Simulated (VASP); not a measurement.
# AlGa3O6 (R3) in VASP: further runs

The runs below take AlGa3O6 through single point, with PBEsol, r2SCAN.

Everything below comes from runs of VASP 6.6.1. Logs are shortened: lines on timing, memory, paths and dates and some standing lists are left out, and cuts for length are marked.

## Step 1: The cell of the first run

It takes space group R3 (No. 146, trigonal). The conventional cell has a = 4.944 Å, b = 4.944 Å, c = 13.335 Å, α = 90.00°, β = 90.00°, γ = 120.00°. Al (site symmetry 3) has 6 O at 1.88 to 1.97 Å within 2.5 Å. Ga (site symmetry 3) has 6 O at 1.92 to 2.10 Å within 2.5 Å. Ga (site symmetry 3) has 6 O at 1.92 to 2.07 Å within 2.6 Å. Within 2.6 Å of Ga (site symmetry 3) lie 6 O at 1.93 to 2.08 Å. Within 3.1 Å of O (site symmetry 1) lie 3 Ga at 1.92 to 2.10 Å and 1 Al at 1.97 Å and 12 O at 2.55 to 3.04 Å. O (site symmetry 1) has 1 Al at 1.88 Å and 3 Ga at 1.92 to 2.08 Å within 2.5 Å.

## Step 2: Single point, PBEsol

INCAR reads:

```
SYSTEM = AlGa3O6
ALGO     = Normal         ! electronic algorithm
EDIFF    = 1E-6           ! SCF threshold, eV
ENCUT    = 520            ! plane-wave cutoff, eV
GGA      = PS             ! functional
ISIF     = 2              ! what is computed and relaxed
ISMEAR   = 0              ! smearing method
LASPH    = .True.         ! aspherical terms in the spheres
LCHARG   = .False.        ! write CHGCAR
LREAL    = .False.        ! projectors in reciprocal space
LWAVE    = .False.        ! write WAVECAR
NBANDS   = 50             ! bands
NELM     = 80             ! most SCF steps
PREC     = Accurate       ! precision mode
SIGMA    = 0.02           ! smearing width, eV
```

KPOINTS reads:

```
k-points
0
Gamma
  6 6 6
  0 0 0
```

POSCAR reads:

```
AlGa3O6
1.0
    2.4719906839      1.4272044868      4.4449979524
   -2.4719906839      1.4272044868      4.4449979524
    0.0000000000     -2.8544089735      4.4449979524
Al Ga O
1 3 6
Direct
    0.3504553288      0.3504553288      0.3504553288
    0.1409985791      0.1409985791      0.1409985791
    0.6449755360      0.6449755360      0.6449755360
    0.8554365698      0.8554365698      0.8554365698
    0.5528398111      0.9567095706      0.2485773714
    0.2485773714      0.5528398111      0.9567095706
    0.9567095706      0.2485773714      0.5528398111
    0.4477931183      0.0660857918      0.7361283231
    0.7361283231      0.4477931183      0.0660857918
    0.0660857918      0.7361283231      0.4477931183
```

Potentials or basis: VASP PAW PBE potentials, release 64 (Al, Ga_d, O).

Run with:

```
$ cat potpaw_PBE.64/Al/POTCAR potpaw_PBE.64/Ga_d/POTCAR potpaw_PBE.64/O/POTCAR > POTCAR
$ mpirun -np 1 vasp_std > vasp.out
```

OUTCAR:

```text
SYSTEM = AlGa3O6
   EDIFF = 1E-6
   ENCUT = 520
   GGA = PS
   ISIF = 2
   ISMEAR = 0
   LASPH = .True.
   LREAL = .False.
   NELM = 80
   PREC = Accurate

 ion  position               nearest neighbor table
   1  0.350  0.350  0.350-   8 1.88   9 1.88  10 1.88   6 1.97   7 1.97   5 1.97   2 2.79   3 2.90
                             3 2.90   3 2.90
   2  0.141  0.141  0.141-   8 1.92  10 1.92   9 1.92   7 2.10   6 2.10   5 2.10   1 2.79
   3  0.645  0.645  0.645-   5 1.92   6 1.92   7 1.92   9 2.07  10 2.07   8 2.07   4 2.81   1 2.90
                             1 2.90   1 2.90
   4  0.855  0.855  0.855-   5 1.93   7 1.93   6 1.93  10 2.08   9 2.08   8 2.08   3 2.81
   5  0.553  0.957  0.249-   3 1.92   4 1.93   1 1.97   2 2.10
   6  0.249  0.553  0.957-   3 1.92   4 1.93   1 1.97   2 2.10
   7  0.957  0.249  0.553-   3 1.92   4 1.93   1 1.97   2 2.10
   8  0.448  0.066  0.736-   1 1.88   2 1.92   3 2.07   4 2.08
   9  0.736  0.448  0.066-   1 1.88   2 1.92   3 2.07   4 2.08
  10  0.066  0.736  0.448-   1 1.88   2 1.92   3 2.07   4 2.08

  LATTYP: Found a trigonal (rhomboedric) cell.
 ALAT       =     5.2825805612
 COS(alpha) =     0.5620430756

  Lattice vectors:

 A1 = (   2.4719906839,   1.4272044868,   4.4449979524)
 A2 = (  -2.4719906839,   1.4272044868,   4.4449979524)
 A3 = (   0.0000000000,  -2.8544089735,   4.4449979524)

Analysis of symmetry for initial positions (statically):
=====================================================================
 Subroutine PRICEL returns:
 Original cell was already a primitive cell.

 Routine SETGRP: Setting up the symmetry group for a
 trigonal (rhombohedral) supercell.

 Subroutine GETGRP returns: Found  3 space group operations
 (whereof  3 operations were pure point group operations)
 out of a pool of 12 trial point group operations.

The static configuration has the point symmetry C_3 .

Analysis of symmetry for dynamics (positions and initial velocities):
=====================================================================
 Subroutine PRICEL returns:
 Original cell was already a primitive cell.

 Routine SETGRP: Setting up the symmetry group for a
 trigonal (rhombohedral) supercell.

 Subroutine GETGRP returns: Found  3 space group operations
 (whereof  3 operations were pure point group operations)
 out of a pool of 12 trial point group operations.

The dynamic configuration has the point symmetry C_3 .

 Subroutine INISYM returns: Found  3 space group operations
 (whereof  3 operations are pure point group operations),
 and found     1 'primitive' translations

----------------------------------------------------------------------------------------

                                     Primitive cell

  volume of cell :      94.0927

  direct lattice vectors                    reciprocal lattice vectors
     2.471990684  1.427204487  4.444997952     0.202266134  0.116778407  0.074990661
    -2.471990684  1.427204487  4.444997952    -0.202266134  0.116778407  0.074990661
     0.000000000 -2.854408974  4.444997952     0.000000000 -0.233556814  0.074990661

  length of vectors
     5.282580561  5.282580561  5.282580561     0.245300601  0.245300601  0.245300601

  position of ions in fractional coordinates (direct lattice)
     0.350455329  0.350455329  0.350455329
     0.140998579  0.140998579  0.140998579
     0.644975536  0.644975536  0.644975536
     0.855436570  0.855436570  0.855436570
     0.552839811  0.956709571  0.248577371
     0.248577371  0.552839811  0.956709571
     0.956709571  0.248577371  0.552839811
     0.447793118  0.066085792  0.736128323
     0.736128323  0.447793118  0.066085792
     0.066085792  0.736128323  0.447793118

  ion indices of the primitive-cell ions
   primitive index   ion index
                 1           1
                 2           2
                 3           3
                 4           4
                 5           5
                 6           6
                 7           7
                 8           8
                 9           9
                10          10

----------------------------------------------------------------------------------------

 KPOINTS: k-points

Automatic generation of k-mesh.
 Grid dimensions read from file:
 generate k-points for:    6    6    6

 Generating k-lattice:

  Cartesian coordinates                     Fractional coordinates (reciprocal lattice)
     0.033711022  0.019463068  0.012498443     0.166666667 -0.000000000 -0.000000000
    -0.033711022  0.019463068  0.012498443    -0.000000000  0.166666667 -0.000000000
     0.000000000 -0.038926136  0.012498443    -0.000000000 -0.000000000  0.166666667

  Length of vectors
     0.040883433  0.040883433  0.040883433

  Shift w.r.t. Gamma in fractional coordinates (k-lattice)
     0.000000000  0.000000000  0.000000000

 Subroutine IBZKPT returns following result:
 ===========================================

 Found     40 irreducible k-points:

 Following reciprocal coordinates:
            Coordinates               Weight
  0.000000  0.000000  0.000000      1.000000
  0.166667 -0.000000 -0.000000      6.000000
  0.333333 -0.000000 -0.000000      6.000000
  0.500000 -0.000000  0.000000      3.000000
  0.166667  0.166667 -0.000000      6.000000
  0.333333  0.166667 -0.000000      6.000000
[... 16 lines left out ...]
  0.333333  0.333333  0.166667      6.000000
  0.500000  0.333333  0.166667      6.000000
 [... further k-points ...]
   k-points           NKPTS =     40   k-points in BZ     NKDIM =     40   number of bands    NBANDS=     50
   number of dos      NEDOS =    301   number of ions     NIONS =     10
   total plane-waves  NPLWV =  64000
   dimension x,y,z NGX =    40 NGY =   40 NGZ =   40
   dimension x,y,z NGXF=    80 NGYF=   80 NGZF=   80
   ions per type =               1   3   6
   NGX,Y,Z   is equivalent  to a cutoff of  12.59, 12.59, 12.59 a.u.
   NGXF,Y,Z  is equivalent  to a cutoff of  25.18, 25.18, 25.18 a.u.
 SYSTEM =  AlGa3O6
   PREC   = accura    normal or accurate (medium, high low for compatibility)
   ISTART =      0    job   : 0-new  1-cont  2-samecut
   ICHARG =      2    charge: 1-file 2-atom 10-const
   ISPIN  =      1    spin polarized calculation?
   LNONCOLLINEAR =      F non collinear calculations
   LSORBIT =      F    spin-orbit coupling
   LASPH  =      T    aspherical Exc in radial PAW
   ENCUT  =  520.0 eV  38.22 Ry    6.18 a.u.   9.82  9.82  9.82*2*pi/ulx,y,z
   NELM   =     80;   NELMIN=  2; NELMDL= -5     # of ELM steps
   EDIFF  = 0.1E-05   stopping-criterion for ELM
   LREAL  =      F    real-space projection
   EDIFFG = 0.1E-04   stopping-criterion for IOM
   NSW    =      0    number of steps for IOM
   IBRION =     -1    ionic relax: 0-MD 1-quasi-New 2-CG
   NFREE  =      0    steps in history (QN), initial steepest desc. (CG)
   ISIF   =      2    stress and relaxation
   ISYM   =      2    0-nonsym 1-usesym 2-fastsym
   POTIM  = 0.5000    time-step for ionic-motion
   TEBEG  =    0.0;   TEEND  =   0.0 temperature during run
   PSTRESS=    0.0 pullay stress
   NELECT =      78.0000    total number of electrons
   NUPDOWN=      -1.0000    fix difference up-down
   EMIN   =  10.00;   EMAX   =-10.00  energy-range for DOS
   EFERMI =   0.00;   METHOD = LEGACY
   ISMEAR =     0;   SIGMA  =   0.02  broadening in eV -4-tet -1-fermi 0-gaus
   EFERMI_NEDOS =   21; number of points for ismear=-14 and -15
   IALGO  =     38    algorithm
   IMIX   =      4    mixing-type and parameters
     AMIX     =   0.40;   BMIX     =  1.00
     AMIX_MAG =   1.60;   BMIX_MAG =  1.00
  volume/ion in A,a.u.               =       9.41        63.50
  Fermi-wavevector in a.u.,A,eV,Ry     =   1.537875  2.906163 32.178595  2.365060
  Thomas-Fermi vector in A             =   2.644323
   LORBIT       =      0    0 simple, 1 ext, 2 COOP (PROOUT), +10 PAW based schemes
   GGA     = PS    functional components
   LHFCALC =     F    Hartree Fock is set to
   AEXX    =    0.0000 exact exchange contribution
   IVDW    =     0    specifies the selected vdW correction
   LEPSILON=     F    determine dielectric tensor
   LRPA    =     F    only Hartree local field effects (RPA)
 non-spin polarized calculation
 Gauss-broadening in eV      SIGMA  =   0.02
  energy-cutoff  :      520.00
  volume of cell :       94.09
 maximum number of plane-waves:      2548
   NGX = 19   NGY = 19   NGZ = 19

 number of electron      77.9999991 magnetization

 Free energy of the ion-electron system (eV)
  ---------------------------------------------------
  ext. energy  EPLUGINS =         0.00000000
  ---------------------------------------------------
  free energy    TOTEN  =       -67.47355232 eV

  energy without entropy =      -67.47355232  energy(sigma->0) =      -67.47355232

 E-fermi :   4.9134     XC(G=0): -12.3257

 val. band max:        4.7646237726   @ k =  -0.1667   0.1667   0.0000
 cond. band min:       8.0893960195   @ k =   0.0000   0.0000   0.0000
 fundamental gap:      3.3247722469
 Fermi energy:         4.9133770337

 k-point     1 :       0.0000    0.0000    0.0000
  band No.  band energies     occupation
      1     -14.2642      2.00000
      2     -12.1416      2.00000
      3     -12.1416      2.00000
      4     -12.1230      2.00000
      5     -11.9112      2.00000
      6     -11.9112      2.00000
[... 42 lines left out ...]
     49      16.1796      0.00000
     50      17.9242      0.00000

 k-point     2 :       0.1667   -0.0000   -0.0000
  band No.  band energies     occupation
      1     -14.1334      2.00000
      2     -12.2976      2.00000
      3     -12.1669      2.00000
      4     -12.0888      2.00000
      5     -11.9498      2.00000
      6     -11.9180      2.00000
[... 1158 lines left out ...]
 k-point    24 :       0.5000    0.3333    0.1667
  band No.  band energies     occupation
      1     -13.5468      2.00000
      2     -12.7155      2.00000
      3     -12.3285      2.00000
      4     -12.2788      2.00000
      5     -11.9716      2.00000
      6     -11.9394      2.00000
[... 42 lines left out ...]
     49      17.1583      0.00000
     50      17.4164      0.00000

 [... further k-points ...]

------------------------ aborting loop because EDIFF is reached ----------------------------------------

  FORCE on cell =-STRESS in cart. coord.  units (eV):
  Direction    XX          YY          ZZ          XY          YZ          ZX
  --------------------------------------------------------------------------------------
  -------------------------------------------------------------------------------------
  Total        0.2974322      0.2974322      0.2809132      0.0000000      0.0000000      0.0000000
  in kB        5.0645713      5.0645713      4.7832926      0.0000008      0.0000000      0.0000000
  external PRESSURE =       4.9708117 kB  Pullay stress =       0.0000000 kB

 VOLUME and BASIS-vectors are now :
 -----------------------------------------------------------------------------
  energy-cutoff  :      520.00
  volume of cell :       94.09
      direct lattice vectors                 reciprocal lattice vectors
     2.471990684  1.427204487  4.444997952     0.202266134  0.116778407  0.074990661
    -2.471990684  1.427204487  4.444997952    -0.202266134  0.116778407  0.074990661
     0.000000000 -2.854408974  4.444997952     0.000000000 -0.233556814  0.074990661

 POSITION                                       TOTAL-FORCE (eV/Angst)
 -----------------------------------------------------------------------------------
      0.00000      0.00000      4.67332         0.000000      0.000000      0.000612
      0.00000      0.00000      1.88022         0.000000     -0.000000     -0.026322
      0.00000      0.00000      8.60074         0.000000     -0.000000     -0.034189
      0.00000      0.00000     11.40724         0.000000      0.000000      0.028409
     -0.99836      1.44489      7.81487        -0.004065      0.001833      0.018855
     -0.75213     -1.58705      7.81487         0.000445     -0.004437      0.018855
      1.75050      0.14216      7.81487         0.003620      0.002604      0.018855
      0.94358     -1.36780      5.55628        -0.024258      0.014543     -0.008358
      0.71276      1.50106      5.55628        -0.000466     -0.028279     -0.008358
     -1.65634     -0.13326      5.55628         0.024724      0.013736     -0.008358
 -----------------------------------------------------------------------------------
    total drift:                                0.000000      0.000000     -0.000499

  FREE ENERGIE OF THE ION-ELECTRON SYSTEM (eV)
  ---------------------------------------------------
  free  energy   TOTEN  =       -67.4735523201 eV

  energy  without entropy=      -67.4735523201  energy(sigma->0) =      -67.47355232
```

Wall time 3.7 min (1 thread of Intel Xeon Platinum 8488C (Sapphire Rapids), shared host); peak memory 0.33 GiB.

What came out:

```
Free energy            : -67.4736 eV
Pressure               : 0.5 GPa
Largest force          : 0.034 eV/Å
Band gap on the k mesh : 3.32 eV (least direct gap 3.51 eV)
```

Forces in eV/Å, atoms in the order of the input:
```
Al   0.000  0.000  0.001
Ga   0.000  0.000 -0.026
Ga   0.000  0.000 -0.034
Ga   0.000  0.000  0.028
O   -0.004  0.002  0.019
O    0.000 -0.004  0.019
O    0.004  0.003  0.019
O   -0.024  0.015 -0.008
O    0.000 -0.028 -0.008
O    0.025  0.014 -0.008
```

Levels at points of the mesh, in eV from the valence-band top:
```tsv
k point	band 37	band 38	band 39	band 40	band 41	band 42
(0.00, 0.00, 0.00)	-0.28	-0.19	-0.19	3.32	6.70	7.35
(0.50, 0.00, 0.00)	-0.92	-0.25	-0.16	6.34	6.59	6.63
(0.50, 0.50, 0.00)	-0.85	-0.37	-0.17	6.60	6.91	7.44
(0.50, 0.50, 0.50)	-0.46	-0.22	-0.22	5.89	6.32	7.72
```

Caveat: the PAW data sets were made with another functional, which shifts forces and pressure a little. A k mesh can miss the band edges.

[end of part 1 of 2]
